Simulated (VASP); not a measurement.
# Lu (Fm-3m) in VASP: single point with r2SCAN

Aim: the single point of Lu with r2SCAN.

Everything below comes from runs of VASP 6.6.1. Logs are shortened: lines on timing, memory, paths and dates and some standing lists are left out, and cuts for length are marked.

## 1. The cell of the first run

The structure is cubic, space group Fm-3m (No. 225). Conventional cell: a = 4.888 Å, b = 4.888 Å, c = 4.888 Å, α = 90.00°, β = 90.00°, γ = 90.00°. Within 4.5 Å of Lu (site symmetry m-3m) lie 12 Lu at 3.46 Å.

This isn't the form of Lu at room conditions, which is hcp.

## 2. Single point, r2SCAN

The input, POSCAR:

```
Lu
1.0
    0.0000000000      2.4441246041      2.4441246041
    2.4441246041      0.0000000000      2.4441246041
    2.4441246041      2.4441246041      0.0000000000
Lu
1
Direct
    0.0000000000      0.0000000000      0.0000000000
```

The input, INCAR.step1:

```
ALGO = Normal
EDIFF = 1E-5
ENCUT = 660
GGA = PE
GGA_COMPAT = False
ISMEAR = -1
LASPH = True
LCHARG = False
LREAL = False
LWAVE = True
NBANDS = 18
NELM = 120
PREC = Accurate
SIGMA = 0.1
```

The input, INCAR.step2:

```
ALGO = Normal
EDIFF = 1E-6
ENCUT = 660
GGA_COMPAT = False
ISIF = 2
ISMEAR = -1
ISTART = 1
LASPH = True
LCHARG = True
LELF = True
LMIXTAU = True
LREAL = False
LVHAR = True
LWAVE = False
METAGGA = R2SCAN
NBANDS = 18
NELM = 120
PREC = Accurate
SIGMA = 0.1
```

The input, KPOINTS:

```
k-points
0
Gamma
  9 9 9
```

Potentials or basis: VASP PAW PBE potentials, release 64 (Lu).

Started as:

```sh
cat potpaw_PBE.64/Lu/POTCAR > POTCAR
cp INCAR.step1 INCAR
mpirun -np 1 vasp_std > vasp.out
cp INCAR.step2 INCAR
mpirun -np 1 vasp_std > vasp.out
```

OUTCAR:

```text
EDIFF = 1E-6
   ENCUT = 660
   ISIF = 2
   ISMEAR = -1
   ISTART = 1
   LASPH = True
   LREAL = False
   METAGGA = R2SCAN
   NELM = 120
   PREC = Accurate

 ion  position               nearest neighbor table
   1  0.000  0.000  0.000-

  LATTYP: Found a face centered cubic cell.
 ALAT       =     4.8882492082

  Lattice vectors:

 A1 = (   0.0000000000,   2.4441246041,   2.4441246041)
 A2 = (   2.4441246041,   0.0000000000,   2.4441246041)
 A3 = (   2.4441246041,   2.4441246041,   0.0000000000)

Analysis of symmetry for initial positions (statically):
=====================================================================
 Subroutine PRICEL returns:
 Original cell was already a primitive cell.

 Routine SETGRP: Setting up the symmetry group for a
 face centered cubic supercell.

 Subroutine GETGRP returns: Found 48 space group operations
 (whereof 48 operations were pure point group operations)
 out of a pool of 48 trial point group operations.

The static configuration has the point symmetry O_h .

Analysis of symmetry for dynamics (positions and initial velocities):
=====================================================================
 Subroutine PRICEL returns:
 Original cell was already a primitive cell.

 Routine SETGRP: Setting up the symmetry group for a
 face centered cubic supercell.

 Subroutine GETGRP returns: Found 48 space group operations
 (whereof 48 operations were pure point group operations)
 out of a pool of 48 trial point group operations.

The dynamic configuration has the point symmetry O_h .

 Subroutine INISYM returns: Found 48 space group operations
 (whereof 48 operations are pure point group operations),
 and found     1 'primitive' translations

----------------------------------------------------------------------------------------

                                     Primitive cell

  volume of cell :      29.2012

  direct lattice vectors                    reciprocal lattice vectors
     0.000000000  2.444124604  2.444124604    -0.204572222  0.204572222  0.204572222
     2.444124604  0.000000000  2.444124604     0.204572222 -0.204572222  0.204572222
     2.444124604  2.444124604  0.000000000     0.204572222  0.204572222 -0.204572222

  length of vectors
[... 66 lines left out ...]
   dimension x,y,z NGXF=    60 NGYF=   60 NGZF=   60
   ions per type =               1
   NGX,Y,Z   is equivalent  to a cutoff of  14.43, 14.43, 14.43 a.u.
   NGXF,Y,Z  is equivalent  to a cutoff of  28.86, 28.86, 28.86 a.u.
 SYSTEM =  unknown system
   PREC   = accura    normal or accurate (medium, high low for compatibility)
   ISTART =      1    job   : 0-new  1-cont  2-samecut
   ICHARG =      0    charge: 1-file 2-atom 10-const
   ISPIN  =      1    spin polarized calculation?
   LNONCOLLINEAR =      F non collinear calculations
   LSORBIT =      F    spin-orbit coupling
   LASPH  =      T    aspherical Exc in radial PAW
   ENCUT  =  660.0 eV  48.51 Ry    6.96 a.u.   7.24  7.24  7.24*2*pi/ulx,y,z
   NELM   =    120;   NELMIN=  2; NELMDL=  0     # of ELM steps
   EDIFF  = 0.1E-05   stopping-criterion for ELM
   LREAL  =      F    real-space projection
   EDIFFG = 0.1E-04   stopping-criterion for IOM
   NSW    =      0    number of steps for IOM
   IBRION =     -1    ionic relax: 0-MD 1-quasi-New 2-CG
   NFREE  =      0    steps in history (QN), initial steepest desc. (CG)
   ISIF   =      2    stress and relaxation
   ISYM   =      2    0-nonsym 1-usesym 2-fastsym
   POTIM  = 0.5000    time-step for ionic-motion
   TEBEG  =    0.0;   TEEND  =   0.0 temperature during run
   PSTRESS=    0.0 pullay stress
   NELECT =      25.0000    total number of electrons
   NUPDOWN=      -1.0000    fix difference up-down
   EMIN   =  10.00;   EMAX   =-10.00  energy-range for DOS
   EFERMI =   0.00;   METHOD = LEGACY
   ISMEAR =    -1;   SIGMA  =   0.10  broadening in eV -4-tet -1-fermi 0-gaus
   EFERMI_NEDOS =   21; number of points for ismear=-14 and -15
   IALGO  =     38    algorithm
   IMIX   =      4    mixing-type and parameters
     AMIX     =   0.40;   BMIX     =  1.00
     AMIX_MAG =   1.60;   BMIX_MAG =  1.00
  volume/ion in A,a.u.               =      29.20       197.06
  Fermi-wavevector in a.u.,A,eV,Ry     =   1.554491  2.937562 32.877685  2.416442
  Thomas-Fermi vector in A             =   2.658569
   LORBIT       =      0    0 simple, 1 ext, 2 COOP (PROOUT), +10 PAW based schemes
   METAGGA = R2SCAN    functional components
   LHFCALC =     F    Hartree Fock is set to
   AEXX    =    0.0000 exact exchange contribution
   IVDW    =     0    specifies the selected vdW correction
   LEPSILON=     F    determine dielectric tensor
   LRPA    =     F    only Hartree local field effects (RPA)
 non-spin polarized calculation
  energy-cutoff  :      660.00
  volume of cell :       29.20
 maximum number of plane-waves:      1139
 NGX is ok and might be reduce to    30

 number of electron      24.9999996 magnetization

 Free energy of the ion-electron system (eV)
  ---------------------------------------------------
  ext. energy  EPLUGINS =         0.00000000
  ---------------------------------------------------
  free energy    TOTEN  =       -38.02883347 eV

  energy without entropy =      -37.98167261  energy(sigma->0) =      -38.00525304

 E-fermi :   2.2199     XC(G=0): -11.5963

 val. band max:        2.1940091730   @ k =  -0.4444   0.1111   0.0000
 cond. band min:       2.2983745829   @ k =  -0.3333   0.2222   0.0000
 fundamental gap:      0.1043654099
 Fermi energy:         2.2199404804

 k-point     1 :       0.0000    0.0000    0.0000
  band No.  band energies     occupation
      1     -55.7239      2.00000
      2     -25.4847      2.00000
      3     -25.4847      2.00000
      4     -25.4847      2.00000
      5      -4.1463      2.00000
      6      -3.0186      2.00000
[... 481 lines left out ...]
      5      -2.9633      2.00000
      6      -2.9526      2.00000
[... 10 lines left out ...]
     17       8.9552      0.00000
     18      11.6854      0.00000

 [... further k-points ...]
[... 5 lines left out ...]
  --------------------------------------------------------------------------------------
  -------------------------------------------------------------------------------------
  Total        0.0605645      0.0605645      0.0605645      0.0000000     -0.0000000      0.0000000
  in kB        3.3229850      3.3229850      3.3229850      0.0000000     -0.0000000      0.0000000
  external PRESSURE =       3.3229850 kB  Pullay stress =       0.0000000 kB

 VOLUME and BASIS-vectors are now :
 -----------------------------------------------------------------------------
  energy-cutoff  :      660.00
  volume of cell :       29.20
      direct lattice vectors                 reciprocal lattice vectors
     0.000000000  2.444124604  2.444124604    -0.204572222  0.204572222  0.204572222
     2.444124604  0.000000000  2.444124604     0.204572222 -0.204572222  0.204572222
     2.444124604  2.444124604  0.000000000     0.204572222  0.204572222 -0.204572222

 POSITION                                       TOTAL-FORCE (eV/Angst)
 -----------------------------------------------------------------------------------
      0.00000      0.00000      0.00000        -0.000000      0.000000      0.000000
 -----------------------------------------------------------------------------------
    total drift:                               -0.000000     -0.000000      0.000000

  FREE ENERGIE OF THE ION-ELECTRON SYSTEM (eV)
  ---------------------------------------------------
  free  energy   TOTEN  =       -38.0288334715 eV

  energy  without entropy=      -37.9816726066  energy(sigma->0) =      -38.00525304
```

OUTCAR.step1:

```text
EDIFF = 1E-5
   ENCUT = 660
   GGA = PE
   ISMEAR = -1
   LASPH = True
[... 719 lines left out ...]

 POSITION                                       TOTAL-FORCE (eV/Angst)
 -----------------------------------------------------------------------------------
      0.00000      0.00000      0.00000         0.000000      0.000000      0.000000
 -----------------------------------------------------------------------------------
    total drift:                               -0.000000     -0.000000      0.000000

  FREE ENERGIE OF THE ION-ELECTRON SYSTEM (eV)
  ---------------------------------------------------
  free  energy   TOTEN  =        -4.5056177282 eV

  energy  without entropy=       -4.4559096209  energy(sigma->0) =       -4.48076367
```

It took 81 s on 1 thread of Intel Xeon 8481C, shared host; peak memory 0.2 GiB.

Results:

```yaml
Free_energy: -38.0288 eV
Pressure: 0.3 GPa
Band_gap_on_the_k_mesh: zero (an odd number of electrons rules out a gap without spin polarisation)
```

Levels at points of the mesh, in eV from the Fermi level:
```csv
k point,band 10,band 11,band 12,band 13,band 14,band 15
"(0.00, 0.00, 0.00)",-5.11,-5.11,-5.11,2.50,2.50,2.50
```

Caveat: the PAW data sets were made with another functional, which shifts forces and pressure a little; spin-orbit coupling is left out, which moves the levels of the heavy elements.

The gap in the log of VASP goes by the Fermi energy; the results here count the filled bands.